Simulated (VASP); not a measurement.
# Cr2Ni (Fd-3m) in VASP: a series of runs, part 2 of 2

VASP 6.6.1.

## 3. Single point, PBE

INCAR

```
SYSTEM = Cr2Ni
  PREC = Accurate
  ENCUT = 520
  EDIFF = 1E-7
  ISMEAR = 0
  SIGMA = 0.1
  LREAL = .FALSE.
  LASPH = .TRUE.
  NELM = 100
  ALGO = Fast
  ISIF = 2
  LWAVE = .FALSE.
  LCHARG = .FALSE.
  GGA = PE
  NBANDS = 43
```

KPOINTS

```
Automatic mesh
0
G
  10 10 10
  0 0 0
```

POSCAR

```
Cr2Ni
1.0
    0.0000000000      3.2797625311      3.2797625311
    3.2797625311      0.0000000000      3.2797625311
    3.2797625311      3.2797625311      0.0000000000
Cr Ni
4 2
Direct
    0.1250000000      0.1250000000      0.1250000000
    0.6250000000      0.1250000000      0.1250000000
    0.1250000000      0.1250000000      0.6250000000
    0.1250000000      0.6250000000      0.1250000000
    0.5000000000      0.5000000000      0.5000000000
    0.7500000000      0.7500000000      0.7500000000
```

Potentials or basis: VASP PAW PBE potentials, release 64 (Cr_pv, Ni).

The run is started by

```sh
cat potpaw_PBE.64/Cr_pv/POTCAR potpaw_PBE.64/Ni/POTCAR > POTCAR
mpirun -np 1 vasp_std > vasp.out
```

OUTCAR:

```text
SYSTEM = Cr2Ni
   PREC = Accurate
   ENCUT = 520
   EDIFF = 1E-7
   ISMEAR = 0
   LREAL = .FALSE.
   LASPH = .TRUE.
   NELM = 100
   ISIF = 2
   GGA = PE

 ion  position               nearest neighbor table
   1  0.125  0.125  0.125-   2 2.32   3 2.32   4 2.32   3 2.32   4 2.32   2 2.32   6 2.72   5 2.72
                             6 2.72   5 2.72   6 2.72   5 2.72
   2  0.625  0.125  0.125-   1 2.32   3 2.32   4 2.32   1 2.32   3 2.32   4 2.32   5 2.72   6 2.72
                             6 2.72   6 2.72   5 2.72   5 2.72
   3  0.125  0.125  0.625-   1 2.32   1 2.32   2 2.32   4 2.32   4 2.32   2 2.32   6 2.72   5 2.72
                             6 2.72   5 2.72   6 2.72   5 2.72
   4  0.125  0.625  0.125-   1 2.32   3 2.32   1 2.32   2 2.32   3 2.32   2 2.32   6 2.72   5 2.72
                             6 2.72   6 2.72   5 2.72   5 2.72
   5  0.500  0.500  0.500-   1 2.72   3 2.72   4 2.72   1 2.72   2 2.72   3 2.72   1 2.72   2 2.72
                             4 2.72   2 2.72   3 2.72   4 2.72   6 2.84   6 2.84   6 2.84   6 2.84
   6  0.750  0.750  0.750-   1 2.72   1 2.72   2 2.72   3 2.72   1 2.72   3 2.72   4 2.72   4 2.72
                             2 2.72   2 2.72   4 2.72   3 2.72   5 2.84   5 2.84   5 2.84   5 2.84

  LATTYP: Found a face centered cubic cell.
 ALAT       =     6.5595250622

  Lattice vectors:

 A1 = (   0.0000000000,   3.2797625311,   3.2797625311)
 A2 = (   3.2797625311,   0.0000000000,   3.2797625311)
 A3 = (   3.2797625311,   3.2797625311,   0.0000000000)

Analysis of symmetry for initial positions (statically):
=====================================================================
 Subroutine PRICEL returns:
 Original cell was already a primitive cell.

 Routine SETGRP: Setting up the symmetry group for a
 face centered cubic supercell.

 Subroutine GETGRP returns: Found 48 space group operations
 (whereof 24 operations were pure point group operations)
 out of a pool of 48 trial point group operations.

The static configuration has the point symmetry T_d .
 The point group associated with its full space group is O_h .

Analysis of symmetry for dynamics (positions and initial velocities):
=====================================================================
 Subroutine PRICEL returns:
 Original cell was already a primitive cell.

 Routine SETGRP: Setting up the symmetry group for a
 face centered cubic supercell.

 Subroutine GETGRP returns: Found 48 space group operations
 (whereof 24 operations were pure point group operations)
 out of a pool of 48 trial point group operations.

The dynamic configuration has the point symmetry T_d .
 The point group associated with its full space group is O_h .

 Subroutine INISYM returns: Found 48 space group operations
 (whereof 24 operations are pure point group operations),
 and found     1 'primitive' translations

----------------------------------------------------------------------------------------

                                     Primitive cell

  volume of cell :      70.5598

  direct lattice vectors                    reciprocal lattice vectors
     0.000000000  3.279762531  3.279762531    -0.152450062  0.152450062  0.152450062
     3.279762531  0.000000000  3.279762531     0.152450062 -0.152450062  0.152450062
     3.279762531  3.279762531  0.000000000     0.152450062  0.152450062 -0.152450062

  length of vectors
[... 52 lines left out ...]
  0.500000  0.000000  0.000000      4.000000
[... 16 lines left out ...]
  0.300000  0.300000  0.000000      6.000000
  0.400000  0.300000  0.000000     24.000000
 [... further k-points ...]
   k-points           NKPTS =     47   k-points in BZ     NKDIM =     47   number of bands    NBANDS=     43
   number of dos      NEDOS =    301   number of ions     NIONS =      6
   total plane-waves  NPLWV =  46656
   dimension x,y,z NGX =    36 NGY =   36 NGZ =   36
   dimension x,y,z NGXF=    72 NGYF=   72 NGZF=   72
   ions per type =               4   2
   NGX,Y,Z   is equivalent  to a cutoff of  12.90, 12.90, 12.90 a.u.
   NGXF,Y,Z  is equivalent  to a cutoff of  25.81, 25.81, 25.81 a.u.
 SYSTEM =  Cr2Ni
   PREC   = accura    normal or accurate (medium, high low for compatibility)
   ISTART =      0    job   : 0-new  1-cont  2-samecut
   ICHARG =      2    charge: 1-file 2-atom 10-const
   ISPIN  =      1    spin polarized calculation?
   LNONCOLLINEAR =      F non collinear calculations
   LSORBIT =      F    spin-orbit coupling
   LASPH  =      T    aspherical Exc in radial PAW
   ENCUT  =  520.0 eV  38.22 Ry    6.18 a.u.   8.62  8.62  8.62*2*pi/ulx,y,z
   NELM   =    100;   NELMIN=  2; NELMDL= -5     # of ELM steps
   EDIFF  = 0.1E-06   stopping-criterion for ELM
   LREAL  =      F    real-space projection
   EDIFFG = 0.1E-05   stopping-criterion for IOM
   NSW    =      0    number of steps for IOM
   IBRION =     -1    ionic relax: 0-MD 1-quasi-New 2-CG
   NFREE  =      0    steps in history (QN), initial steepest desc. (CG)
   ISIF   =      2    stress and relaxation
   ISYM   =      2    0-nonsym 1-usesym 2-fastsym
   POTIM  = 0.5000    time-step for ionic-motion
   TEBEG  =    0.0;   TEEND  =   0.0 temperature during run
   PSTRESS=    0.0 pullay stress
   NELECT =      68.0000    total number of electrons
   NUPDOWN=      -1.0000    fix difference up-down
   EMIN   =  10.00;   EMAX   =-10.00  energy-range for DOS
   EFERMI =   0.00;   METHOD = LEGACY
   ISMEAR =     0;   SIGMA  =   0.10  broadening in eV -4-tet -1-fermi 0-gaus
   EFERMI_NEDOS =   21; number of points for ismear=-14 and -15
   IALGO  =     68    algorithm
   IMIX   =      4    mixing-type and parameters
     AMIX     =   0.40;   BMIX     =  1.00
     AMIX_MAG =   1.60;   BMIX_MAG =  1.00
  volume/ion in A,a.u.               =      11.76        79.36
  Fermi-wavevector in a.u.,A,eV,Ry     =   1.617057  3.055795 35.577524  2.614874
  Thomas-Fermi vector in A             =   2.711544
   LORBIT       =      0    0 simple, 1 ext, 2 COOP (PROOUT), +10 PAW based schemes
   GGA     = PE    functional components
   LHFCALC =     F    Hartree Fock is set to
   AEXX    =    0.0000 exact exchange contribution
   IVDW    =     0    specifies the selected vdW correction
   LEPSILON=     F    determine dielectric tensor
   LRPA    =     F    only Hartree local field effects (RPA)
 non-spin polarized calculation
 RMM-DIIS sequential band-by-band and
 Gauss-broadening in eV      SIGMA  =   0.10
  energy-cutoff  :      520.00
  volume of cell :       70.56
 maximum number of plane-waves:      1917
   NGX = 17   NGY = 17   NGZ = 17

 number of electron      68.0000007 magnetization

 Free energy of the ion-electron system (eV)
  ---------------------------------------------------
  ext. energy  EPLUGINS =         0.00000000
  ---------------------------------------------------
  free energy    TOTEN  =       -47.46357558 eV

  energy without entropy =      -47.43119264  energy(sigma->0) =      -47.44738411

 E-fermi :   9.9577     XC(G=0): -13.2496

 val. band max:        9.9424001852   @ k =   0.5000   0.4000   0.0000
 cond. band min:       9.9652295565   @ k =  -0.3000   0.2000   0.0000
 fundamental gap:      0.0228293713
 Fermi energy:         9.9577082661

 k-point     1 :       0.0000    0.0000    0.0000
  band No.  band energies     occupation
      1     -34.1294      2.00000
      2     -33.4647      2.00000
      3     -33.4647      2.00000
      4     -33.4647      2.00000
      5     -33.2617      2.00000
      6     -33.2617      2.00000
[... 1093 lines left out ...]
     42      11.6341      0.00000
     43      11.9021      0.00000

 [... further k-points ...]

------------------------ aborting loop because EDIFF is reached ----------------------------------------

  FORCE on cell =-STRESS in cart. coord.  units (eV):
  Direction    XX          YY          ZZ          XY          YZ          ZX
  --------------------------------------------------------------------------------------
  -------------------------------------------------------------------------------------
  Total        0.0362644      0.0362644      0.0362644      0.0000000     -0.0000000     -0.0000000
  in kB        0.8234437      0.8234437      0.8234437      0.0000000     -0.0000000     -0.0000000
  external PRESSURE =       0.8234437 kB  Pullay stress =       0.0000000 kB

 VOLUME and BASIS-vectors are now :
 -----------------------------------------------------------------------------
  energy-cutoff  :      520.00
  volume of cell :       70.56
      direct lattice vectors                 reciprocal lattice vectors
     0.000000000  3.279762531  3.279762531    -0.152450062  0.152450062  0.152450062
     3.279762531  0.000000000  3.279762531     0.152450062 -0.152450062  0.152450062
     3.279762531  3.279762531  0.000000000     0.152450062  0.152450062 -0.152450062

 POSITION                                       TOTAL-FORCE (eV/Angst)
 -----------------------------------------------------------------------------------
      0.81994      0.81994      0.81994        -0.000000      0.000000      0.000000
      0.81994      2.45982      2.45982        -0.000000      0.000000      0.000000
      2.45982      2.45982      0.81994        -0.000000      0.000000      0.000000
      2.45982      0.81994      2.45982        -0.000000      0.000000      0.000000
      3.27976      3.27976      3.27976        -0.000000      0.000000     -0.000000
      4.91964      4.91964      4.91964         0.000000     -0.000000      0.000000
 -----------------------------------------------------------------------------------
    total drift:                                0.000000      0.000000      0.000000

  FREE ENERGIE OF THE ION-ELECTRON SYSTEM (eV)
  ---------------------------------------------------
  free  energy   TOTEN  =       -47.4635755755 eV

  energy  without entropy=      -47.4311926436  energy(sigma->0) =      -47.44738411
```

Run time: 7.8 min. Hardware: 1 thread of Intel Xeon Platinum 8375C at 2.90GHz (Ice Lake), shared host; peak memory 0.27 GiB.

Results:

```yaml
Free_energy: -47.4636 eV
Pressure: 0.1 GPa
Band_gap_on_the_k_mesh: zero (band 34 reaches 11.21 eV, above the bottom of band 35 at 9.69 eV)
```

Levels at points of the mesh, in eV from the Fermi level:
```csv
k point,band 32,band 33,band 34,band 35,band 36,band 37
"(0.00, 0.00, 0.00)",-1.20,1.25,1.25,1.25,1.72,1.72
"(0.50, 0.00, 0.00)",-0.35,-0.35,-0.25,-0.25,-0.06,0.80
"(0.50, 0.50, 0.00)",-0.77,-0.31,-0.31,0.20,0.20,0.28
```

Caveat: the run has no spin polarisation.
